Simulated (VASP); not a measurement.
A run of VASP 6.6.1:

File INCAR:

```
SYSTEM = DyMgSb3
ALGO = Normal
EDIFF = 1E-6
ENCUT = 600
GGA = PE
GGA_COMPAT = .FALSE.
ISIF = 2
ISMEAR = 0
LASPH = .TRUE.
LCHARG = .TRUE.
LELF = .TRUE.
LMAXMIX = 6
LREAL = .FALSE.
LVHAR = .TRUE.
LWAVE = .FALSE.
NBANDS = 21
NELM = 200
PREC = Accurate
SIGMA = 0.1
```

Contents of KPOINTS:

```
k-points
0
G
  10 10 6
  0 0 0
```

POSCAR

```
DyMgSb3
1.0
    4.2720888116      0.0000000000      0.0000000000
    0.0000000000      4.2901023697      0.0000000000
    0.0000000000      0.0000000000      7.9010011310
Dy Mg Sb
1 1 3
Direct
    0.5000000000      0.5000000000      0.5000000000
    0.5000000000      0.0000000000      0.0000000000
    0.0000000000      0.5000000000      0.8113196477
    0.0000000000      0.5000000000      0.1886803523
    0.0000000000      0.0000000000      0.5000000000
```

Potentials or basis: VASP PAW PBE potentials, release 64 (Dy_3, Mg, Sb), 4f in core.

Launch:

```sh
$ cat potpaw_PBE.64/Dy_3/POTCAR potpaw_PBE.64/Mg/POTCAR potpaw_PBE.64/Sb/POTCAR > POTCAR
$ mpirun -np 1 vasp_std > vasp.out
```

Hardware: 1 thread of Intel(R) Xeon(R) 6975P-C (Granite Rapids) (shared host).

Estimate the wall time of this run.

Wall time 3.4 min on 1 thread of Intel(R) Xeon(R) 6975P-C (Granite Rapids), with other jobs on the host, peak memory 0.71 GiB. Counts: scf iterations 13, k points 144.
